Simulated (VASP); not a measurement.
Write the native input for VASP 6.6.1 that does the following.

```
Task                   : single point
Functional             : PBE
Potentials or basis    : VASP PAW PBE potentials, release 64 (Mg_sv, O)
Cutoff                 : 840 eV
k mesh                 : 9 × 9 × 9
Occupations            : gaussian, width 0.05 eV
Spin                   : no spin polarisation
Dipole correction      : no
Further INCAR settings : ALGO = Normal; EDIFF = 1e-06; NBANDS = 15
```

The structure of MgO lies in POSCAR:

```
MgO
1.0
    0.0000000000      2.1080000000      2.1080000000
    2.1080000000      0.0000000000      2.1080000000
    2.1080000000      2.1080000000      0.0000000000
Mg O
1 1
Direct
    0.0000000000      0.0000000000      0.0000000000
    0.5000000000      0.5000000000      0.5000000000
```

One way to write it, as run:

INCAR

```
SYSTEM = MgO
ALGO = Normal ; EDIFF = 1E-6
ENCUT = 840 ; GGA = PE
GGA_COMPAT = .FALSE. ; ISIF = 2
ISMEAR = 0 ; LASPH = .TRUE.
LCHARG = .TRUE. ; LELF = .TRUE.
LREAL = .FALSE. ; LVHAR = .TRUE.
LWAVE = .FALSE. ; NBANDS = 15
NELM = 120 ; PREC = Accurate
SIGMA = 0.05
```

KPOINTS

```
k-points
0
G
  9 9 9
  0 0 0
```

Potentials or basis: VASP PAW PBE potentials, release 64 (Mg_sv, O).

Run with:

```console
$ cat potpaw_PBE.64/Mg_sv/POTCAR potpaw_PBE.64/O/POTCAR > POTCAR
$ mpirun -np 1 vasp_std > vasp.out
```

It gave:

```json
{
 "Pressure": "4.3 GPa",
 "Band gap on the k mesh": "4.71 eV"
}
```

Caveat: the cell stands under pressure.

Wall time 8.7 s on 1 thread of Intel(R) Xeon(R) 6975P-C (Granite Rapids), with other jobs on the host, peak memory 0.16 GiB.
